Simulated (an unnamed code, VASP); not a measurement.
**One calculation of NiO2, two programs**

The input POSCAR:

```
NiO2
1.0
    2.8142722664      0.0000000000      0.0000000000
   -1.4071361332      2.4372312759      0.0000000000
    0.0000000000      0.0000000000      4.4833094013
Ni O
1 2
Direct
    0.0000000000      0.0000000000      0.5000000000
    0.6666666667      0.3333333333      0.7038965371
    0.3333333333      0.6666666667      0.2961034629
```

The input INCAR.step1:

```
PREC = Accurate
ENCUT = 770
ISMEAR = 0
SIGMA = 0.05
LREAL = F
LASPH = T
NELM = 120
NBANDS = 22
GGA = PE
ALGO = Normal
EDIFF = 1E-5
LWAVE = T
LCHARG = F
GGA_COMPAT = F
```

Contents of INCAR.step2:

```
PREC = Accurate
ENCUT = 770
EDIFF = 1E-6
ISMEAR = 0
SIGMA = 0.05
LREAL = F
LASPH = T
NELM = 120
ALGO = Normal
ISIF = 2
LWAVE = F
LCHARG = F
METAGGA = R2SCAN
LMIXTAU = T
NBANDS = 22
ISTART = 1
GGA_COMPAT = F
```

KPOINTS

```
regular mesh
0
Gamma
  12 12 8
```

Input for the unnamed code:

```yaml
crystal:
  lattice:
    - [2.8142722664, 0.0, 0.0]
    - [-1.4071361332, 2.4372312759, 0.0]
    - [0.0, 0.0, 4.4833094013]
  atoms:
    - { symbol: Ni, position: [0.0, 0.0, 0.5] }
    - { symbol: O, position: [0.6666666667, 0.3333333333, 0.7038965371] }
    - { symbol: O, position: [0.3333333333, 0.6666666667, 0.2961034629] }
basis:
  ecutwfc: 500
kpoints:
  mp_grid: { grid: [12, 12, 8] }
hamiltonian:
  xc: r2scan
scf:
  occupations: { method: gaussian, width: 0.05 }
output:
  forces: true
  stress: true
  eigenvalues: true
```

Alike in both runs: task single point; functional r2SCAN; k mesh 12 × 12 × 8; occupations gaussian, width 0.05 eV; no spin polarisation.

|  | VASP | unnamed code |
| --- | --- | --- |
| version | VASP 6.6.1 | unnamed code |
| potentials or method | VASP PAW PBE potentials, release 64 (Ni_sv_GW, O) | scalar-relativistic, plane waves, PAW |
| plane-wave cutoff (eV) | 770 | 500 |
| valence electrons in the cell | 30 | 30 |

The unnamed code gave:

| Property | Result |
| --- | --- |
| gap on the k mesh at the Fermi level (eV) | 1.39 |
| least direct gap on the mesh (eV) | 1.55 |
| pressure (GPa) | -2.5 |
| traceless stress, the component that is largest in VASP (GPa) | 4.44 |
| rms of the force components (eV/Å) | 0.087 |

Question: Estimate VASP's values.

Answer: gap on the k mesh at the Fermi level (eV): 1.37; least direct gap on the mesh (eV): 1.53; pressure (GPa): -1.9; traceless stress, the component that is largest in VASP (GPa): 3.82; rms of the force components (eV/Å): 0.110.

VASP's potentials were made for PBE, not for r2SCAN. Atom by atom the forces differ by 0.023 eV/Å (rms over components).

Cost of the runs:

|  | unnamed code | VASP |
| --- | --- | --- |
| wall time | 37 s | not given |
| run on | 1 thread | 1 core |
| processor | AMD EPYC (Zen 3) | AMD EPYC 7R13 (Zen 3) |
| launch command | `dft run input.yaml --threads 1 --pin off --max-ram 2560MiB --backend cpu --events-out ev --progress --plain --runs-dir out` | `mpirun -np 1 vasp_std > vasp.out` |

Each run was timed once on a host shared with other jobs, which can slow it. A run may also have computed things that aren't shown. The unnamed code was a development build.
